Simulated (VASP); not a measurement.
# Zn11CuS12 (a cell with a defect) in VASP: relaxation of the atoms with PBE

Aim: the relaxation of the atoms of Zn11CuS12 (a cell with a defect) with PBE.

Program: VASP 6.6.1. These are calculated values, not measurements. Logs are shortened: lines on timing, memory, paths and dates and some standing lists are left out, and cuts for length are marked.

## (1) The cell of the first run

The cell holds a defect, 24 atoms: a = 6.621 Å, b = 6.621 Å, c = 12.520 Å, α = 90.00°, β = 90.00°, γ = 120.00°.

## (2) Relaxation of the atoms, PBE

The input, INCAR:

```
SYSTEM = Zn11CuS12
PREC     = Accurate       ! precision mode
ENCUT    = 520            ! plane-wave cutoff, eV
EDIFF    = 1E-7           ! SCF threshold, eV
ISMEAR   = -1             ! smearing method
SIGMA    = 0.01           ! smearing width, eV
LREAL    = Auto         
LASPH    = .TRUE.         ! aspherical terms in the spheres
NELM     = 60             ! most SCF steps
ALGO     = Normal         ! electronic algorithm
ISIF     = 2              ! what is computed and relaxed
LWAVE    = .FALSE.        ! write WAVECAR
LCHARG   = .FALSE.        ! write CHGCAR
GGA      = PE             ! functional
IBRION   = 2              ! ionic algorithm
NSW      = 60             ! ionic steps
EDIFFG   = -0.03          ! ionic threshold
NELECT   = 216.0        
LUSENCCL = .FALSE.
```

The input, KPOINTS:

```
regular mesh
0
G
  3 3 2
  0 0 0
```

The input, POSCAR:

```
Zn11CuS12
1.0
    5.7340500000      3.3105553110      0.0000000000
   -5.7340500000      3.3105553110      0.0000000000
    0.0000000000      0.0000000000     12.5200000000
Zn Cu S
11 1 12
Direct
    0.0000000000      0.0000000000      0.0000000000
    0.3333333333      0.6666666667      0.0000000000
    0.6666666667      0.3333333333      0.0000000000
    0.0000000000      0.0000000000      0.5000000000
    0.3333333333      0.6666666667      0.5000000000
    0.6666666667      0.3333333333      0.5000000000
    0.6666666667      0.0000000000      0.2500000000
    0.0000000000      0.6666666667      0.2500000000
    0.3333333333      1.0000000000      0.7500000000
    0.6666666667      0.6666666666      0.7500000000
    0.0000000000      0.3333333333      0.7500000000
    0.3333333333      0.3333333334      0.2500000000
    0.0000000000      0.0000000000      0.1875000000
    0.3333333333      0.6666666667      0.1875000000
    0.6666666667      0.3333333333      0.1875000000
    0.0000000000      0.0000000000      0.6875000000
    0.3333333333      0.6666666667      0.6875000000
    0.6666666667      0.3333333333      0.6875000000
    0.3333333333      0.3333333334      0.4375000000
    0.6666666667      0.0000000000      0.4375000000
    0.0000000000      0.6666666667      0.4375000000
    0.3333333333      1.0000000000      0.9375000000
    0.6666666667      0.6666666666      0.9375000000
    0.0000000000      0.3333333333      0.9375000000
```

Potentials or basis: VASP PAW PBE potentials, release 64 (Zn, Cu, S).

On the command line:

```sh
$ cat potpaw_PBE.64/Zn/POTCAR potpaw_PBE.64/Cu/POTCAR potpaw_PBE.64/S/POTCAR > POTCAR
$ mpirun -np 1 vasp_std > vasp.out
```

OUTCAR:

```text
SYSTEM = Zn11CuS12
   PREC = Accurate
   ENCUT = 520
   EDIFF = 1E-7
   ISMEAR = -1
   LREAL = Auto
   LASPH = .TRUE.
   NELM = 60
   ISIF = 2
   GGA = PE
   IBRION = 2
   NSW = 60
   EDIFFG = -0.03
   NELECT = 216.0

 ion  position               nearest neighbor table
   1  0.000  0.000  0.000-  22 2.34  24 2.34  23 2.34  13 2.35
   2  0.333  0.667  0.000-  22 2.34  24 2.34  23 2.34  14 2.35
   3  0.667  0.333  0.000-  24 2.34  23 2.34  22 2.34  15 2.35
   4  0.000  0.000  0.500-  20 2.34  21 2.34  19 2.34  16 2.35
   5  0.333  0.667  0.500-  21 2.34  19 2.34  20 2.34  17 2.35
   6  0.667  0.333  0.500-  20 2.34  21 2.34  19 2.34  18 2.35
[... 16 lines left out ...]
  23  0.667  0.667  0.938-   3 2.34   1 2.34   2 2.34  10 2.35
  24  0.000  0.333  0.938-   1 2.34   3 2.34   2 2.34  11 2.35

  LATTYP: Found a hexagonal cell.
 ALAT       =     6.6211106221
 C/A-ratio  =     1.8909214352

  Lattice vectors:

 A1 = (   5.7340500000,   3.3105553110,   0.0000000000)
 A2 = (  -5.7340500000,   3.3105553110,   0.0000000000)
 A3 = (   0.0000000000,   0.0000000000,  12.5200000000)

Analysis of symmetry for initial positions (statically):
=====================================================================
 Subroutine PRICEL returns:
 Original cell was already a primitive cell.

 Routine SETGRP: Setting up the symmetry group for a
 hexagonal supercell.

 Subroutine GETGRP returns: Found  6 space group operations
 (whereof  2 operations were pure point group operations)
 out of a pool of 24 trial point group operations.

The static configuration has the point symmetry C_1h.
 The point group associated with its full space group is C_3v.

Analysis of symmetry for dynamics (positions and initial velocities):
=====================================================================
 Subroutine PRICEL returns:
 Original cell was already a primitive cell.

 Routine SETGRP: Setting up the symmetry group for a
 hexagonal supercell.

 Subroutine GETGRP returns: Found  6 space group operations
 (whereof  2 operations were pure point group operations)
 out of a pool of 24 trial point group operations.

The dynamic configuration has the point symmetry C_1h.
 The point group associated with its full space group is C_3v.

 Subroutine INISYM returns: Found  6 space group operations
 (whereof  2 operations are pure point group operations),
 and found     1 'primitive' translations

----------------------------------------------------------------------------------------

                                     Primitive cell

  volume of cell :     475.3316

  direct lattice vectors                    reciprocal lattice vectors
     5.734050000  3.310555311  0.000000000     0.087198403  0.151032064 -0.000000000
    -5.734050000  3.310555311  0.000000000    -0.087198403  0.151032064  0.000000000
     0.000000000  0.000000000 12.520000000     0.000000000 -0.000000000  0.079872204

  length of vectors
     6.621110622  6.621110622 12.520000000     0.174396805  0.174396805  0.079872204

  position of ions in fractional coordinates (direct lattice)
     0.000000000  0.000000000  0.000000000
     0.333333333  0.666666667  0.000000000
     0.666666667  0.333333333  0.000000000
     0.000000000  0.000000000  0.500000000
     0.333333333  0.666666667  0.500000000
     0.666666667  0.333333333  0.500000000
[... 16 lines left out ...]
     0.666666667  0.666666667  0.937500000
     0.000000000  0.333333333  0.937500000

  ion indices of the primitive-cell ions
   primitive index   ion index
                 1           1
                 2           2
                 3           3
                 4           4
                 5           5
                 6           6
[... 16 lines left out ...]
                23          23
                24          24

----------------------------------------------------------------------------------------

 KPOINTS: regular mesh

Automatic generation of k-mesh.
 Grid dimensions read from file:
 generate k-points for:    3    3    2

 Generating k-lattice:

  Cartesian coordinates                     Fractional coordinates (reciprocal lattice)
     0.029066134  0.050344021 -0.000000000     0.333333333  0.000000000  0.000000000
    -0.029066134  0.050344021  0.000000000     0.000000000  0.333333333  0.000000000
     0.000000000 -0.000000000  0.039936102     0.000000000  0.000000000  0.500000000

  Length of vectors
     0.058132268  0.058132268  0.039936102

  Shift w.r.t. Gamma in fractional coordinates (k-lattice)
     0.000000000  0.000000000  0.000000000

 Subroutine IBZKPT returns following result:
 ===========================================

 Found      6 irreducible k-points:

 Following reciprocal coordinates:
            Coordinates               Weight
  0.000000  0.000000  0.000000      1.000000
  0.333333  0.000000  0.000000      6.000000
  0.333333  0.333333  0.000000      2.000000
  0.000000  0.000000  0.500000      1.000000
  0.333333  0.000000  0.500000      6.000000
  0.333333  0.333333  0.500000      2.000000
   k-points           NKPTS =      6   k-points in BZ     NKDIM =      6   number of bands    NBANDS=    129
   number of dos      NEDOS =    301   number of ions     NIONS =     24
   total plane-waves  NPLWV = 240000
   dimension x,y,z NGX =    50 NGY =   50 NGZ =   96
   dimension x,y,z NGXF=   100 NGYF=  100 NGZF=  192
   ions per type =              11   1  12
   NGX,Y,Z   is equivalent  to a cutoff of  12.55, 12.55, 12.75 a.u.
   NGXF,Y,Z  is equivalent  to a cutoff of  25.11, 25.11, 25.49 a.u.
 SYSTEM =  Zn11CuS12
   PREC   = accura    normal or accurate (medium, high low for compatibility)
   ISTART =      0    job   : 0-new  1-cont  2-samecut
   ICHARG =      2    charge: 1-file 2-atom 10-const
   ISPIN  =      1    spin polarized calculation?
   LNONCOLLINEAR =      F non collinear calculations
   LSORBIT =      F    spin-orbit coupling
   LASPH  =      T    aspherical Exc in radial PAW
   ENCUT  =  520.0 eV  38.22 Ry    6.18 a.u.  12.31 12.31 23.28*2*pi/ulx,y,z
   NELM   =     60;   NELMIN=  2; NELMDL= -5     # of ELM steps
   EDIFF  = 0.1E-06   stopping-criterion for ELM
   LREAL  =      T    real-space projection
   EDIFFG = -.3E-01   stopping-criterion for IOM
   NSW    =     60    number of steps for IOM
   IBRION =      2    ionic relax: 0-MD 1-quasi-New 2-CG
   NFREE  =      1    steps in history (QN), initial steepest desc. (CG)
   ISIF   =      2    stress and relaxation
   ISYM   =      2    0-nonsym 1-usesym 2-fastsym
   POTIM  = 0.5000    time-step for ionic-motion
   TEBEG  =    0.0;   TEEND  =   0.0 temperature during run
   PSTRESS=    0.0 pullay stress
   NELECT =     216.0000    total number of electrons
   NUPDOWN=      -1.0000    fix difference up-down
   EMIN   =  10.00;   EMAX   =-10.00  energy-range for DOS
   EFERMI =   0.00;   METHOD = LEGACY
   ISMEAR =    -1;   SIGMA  =   0.01  broadening in eV -4-tet -1-fermi 0-gaus
   EFERMI_NEDOS =   21; number of points for ismear=-14 and -15
   IALGO  =     38    algorithm
   IMIX   =      4    mixing-type and parameters
     AMIX     =   0.40;   BMIX     =  1.00
     AMIX_MAG =   1.60;   BMIX_MAG =  1.00
  volume/ion in A,a.u.               =      19.81       133.65
  Fermi-wavevector in a.u.,A,eV,Ry     =   1.258618  2.378443 21.553244  1.584119
  Thomas-Fermi vector in A             =   2.392218
   LORBIT       =      0    0 simple, 1 ext, 2 COOP (PROOUT), +10 PAW based schemes
   GGA     = PE    functional components
   LHFCALC =     F    Hartree Fock is set to
   AEXX    =    0.0000 exact exchange contribution
   IVDW    =     0    specifies the selected vdW correction
   LEPSILON=     F    determine dielectric tensor
   LRPA    =     F    only Hartree local field effects (RPA)
 conjugate gradient relaxation of ions
 non-spin polarized calculation
  energy-cutoff  :      520.00
  volume of cell :      475.33
 maximum number of plane-waves:     12850
 NGX is ok and might be reduce to    50

--------------------------------------- Ionic step        1  -------------------------------------------

 number of electron     215.9999954 magnetization

 Free energy of the ion-electron system (eV)
  ---------------------------------------------------
  ext. energy  EPLUGINS =         0.00000000
  ---------------------------------------------------
  free energy    TOTEN  =       -80.32561142 eV

  energy without entropy =      -80.32561142  energy(sigma->0) =      -80.32561142

------------------------ aborting loop because EDIFF is reached ----------------------------------------

  FORCE on cell =-STRESS in cart. coord.  units (eV):
  Direction    XX          YY          ZZ          XY          YZ          ZX
  --------------------------------------------------------------------------------------
  -------------------------------------------------------------------------------------
  Total       11.3596200     11.3596200     10.3700065      0.0000000      0.0000000      0.0000000
  in kB       38.2893276     38.2893276     34.9536844      0.0000000      0.0000000      0.0000000
  external PRESSURE =      37.1774465 kB  Pullay stress =       0.0000000 kB
[... 449 lines left out ...]
  energy  without entropy=      -80.4481250332  energy(sigma->0) =      -80.44812503

--------------------------------------- Ionic step        9  -------------------------------------------

 number of electron     216.0000002 magnetization

 Free energy of the ion-electron system (eV)
  ---------------------------------------------------
  ext. energy  EPLUGINS =         0.00000000
  ---------------------------------------------------
  free energy    TOTEN  =       -80.44860854 eV

  energy without entropy =      -80.44860854  energy(sigma->0) =      -80.44860854

 E-fermi :   3.4245     XC(G=0):  -9.6493

 val. band max:        3.1980534492   @ k =   0.0000   0.0000   0.0000
 cond. band min:       4.2808932357   @ k =   0.0000   0.0000   0.0000
 fundamental gap:      1.0828397865
 Fermi energy:         3.4245232641

 k-point     1 :       0.0000    0.0000    0.0000
  band No.  band energies     occupation
      1     -11.0237      2.00000
      2     -10.5775      2.00000
      3     -10.4770      2.00000
      4     -10.0197      2.00000
      5     -10.0197      2.00000
      6      -9.9431      2.00000
[... 727 lines left out ...]
    119       6.5520      0.00000
    120       6.7893      0.00000
 [bands above 120 left out]

------------------------ aborting loop because EDIFF is reached ----------------------------------------

  FORCE on cell =-STRESS in cart. coord.  units (eV):
  Direction    XX          YY          ZZ          XY          YZ          ZX
  --------------------------------------------------------------------------------------
  -------------------------------------------------------------------------------------
  Total       11.0861436     11.0861436     11.0379557      0.0000000      0.0000000      0.0000000
  in kB       37.3675337     37.3675337     37.2051089      0.0000000      0.0000000      0.0000000
  external PRESSURE =      37.3133921 kB  Pullay stress =       0.0000000 kB
[... 39 lines left out ...]
  FREE ENERGIE OF THE ION-ELECTRON SYSTEM (eV)
  ---------------------------------------------------
  free  energy   TOTEN  =       -80.4486085431 eV

  energy  without entropy=      -80.4486085431  energy(sigma->0) =      -80.44860854

 reached required accuracy - stopping structural energy minimisation
```

Run time: 16 min. Hardware: 1 × NVIDIA H100 80GB with 1 thread of AMD EPYC 7R13 (Zen 3), shared host; peak memory 1.6 GiB.

Results:

```
Free energy                  : -80.4486 eV
Energy gained by relaxing    : 5.1 meV/atom
Ionic steps                  : 9
Largest force after relaxing : 0.013 eV/Å
```

Forces in eV/Å, atoms in the order of the input:
```
Zn   0.000  0.002  0.003
Zn   0.002 -0.001  0.003
Zn  -0.002 -0.001  0.003
Zn   0.000 -0.001 -0.001
Zn  -0.001  0.000 -0.001
Zn   0.001  0.000 -0.001
Zn   0.000  0.000 -0.003
Zn   0.000  0.000 -0.003
Zn   0.000  0.000 -0.006
Zn   0.000 -0.001 -0.006
Zn   0.000  0.000 -0.006
Cu   0.000  0.000 -0.006
S    0.000  0.002 -0.001
S    0.001 -0.001 -0.001
S   -0.001 -0.001 -0.001
S    0.000 -0.001 -0.001
S   -0.001  0.001 -0.001
S    0.001  0.001 -0.001
S    0.000  0.000  0.013
S    0.000  0.000 -0.001
S    0.000  0.000 -0.001
S   -0.001  0.001  0.006
S    0.000 -0.001  0.006
S    0.001  0.001  0.006
```

Step by step:
```tsv
step	energy change (eV)	largest force (eV/Å)	pressure (GPa)
1	0.0000	0.5675	3.72
2	-0.0777	0.2615	3.73
3	-0.0935	0.1939	3.77
4	-0.1095	0.1337	3.75
5	-0.1184	0.0883	3.73
6	-0.1211	0.0523	3.73
7	-0.1225	0.0436	3.73
8	-0.1225	0.0495	3.73
9	-0.1230	0.0126	3.73
```

Final structure:
```xyz
24
Lattice="5.7340 3.3106 0.0000 -5.7340 3.3106 0.0000 0.0000 0.0000 12.5200" Properties=species:S:1:pos:R:3 pbc="T T T"
Zn    0.0000    6.6167    0.0714
Zn   -1.9152    3.3128    0.0714
Zn    1.9152    3.3128    0.0714
Zn    0.0000    0.0289    6.2218
Zn   -1.8863    3.2961    6.2218
Zn    1.8863    3.2961    6.2218
Zn    3.8227    2.2070    3.0649
Zn   -3.8227    2.2070    3.0649
Zn    1.9079    1.1055    9.4069
Zn    0.0000    4.4101    9.4069
Zn   -1.9079    1.1055    9.4069
Cu    0.0000    2.2070    3.1183
S     0.0000    0.0280    2.3682
S    -1.8871    3.2966    2.3682
S     1.8871    3.2966    2.3682
S     0.0000    6.6169    8.5988
S    -1.9150    3.3127    8.5988
S     1.9150    3.3127    8.5988
S     0.0000    2.2070    5.4414
S     3.8227    2.2070    5.4669
S    -3.8227    2.2070    5.4669
S     1.9075    1.1057   11.7419
S     0.0000    4.4097   11.7419
S    -1.9075    1.1057   11.7419
```

Levels at points of the mesh, in eV from the Fermi level:
| k point | band 106 | band 107 | band 108 | band 109 | band 110 | band 111 |
| --- | --- | --- | --- | --- | --- | --- |
| (0.00, 0.00, 0.00) | -0.56 | -0.23 | -0.23 | 0.86 | 1.83 | 2.20 |
| (0.00, 0.00, 0.50) | -0.80 | -0.23 | -0.23 | 1.58 | 1.78 | 1.94 |

Caveat: the cell carries a net charge on a neutralising background, which shifts energy and pressure; the cell is charged against a uniform background, so pressure and absolute levels hang on convention.
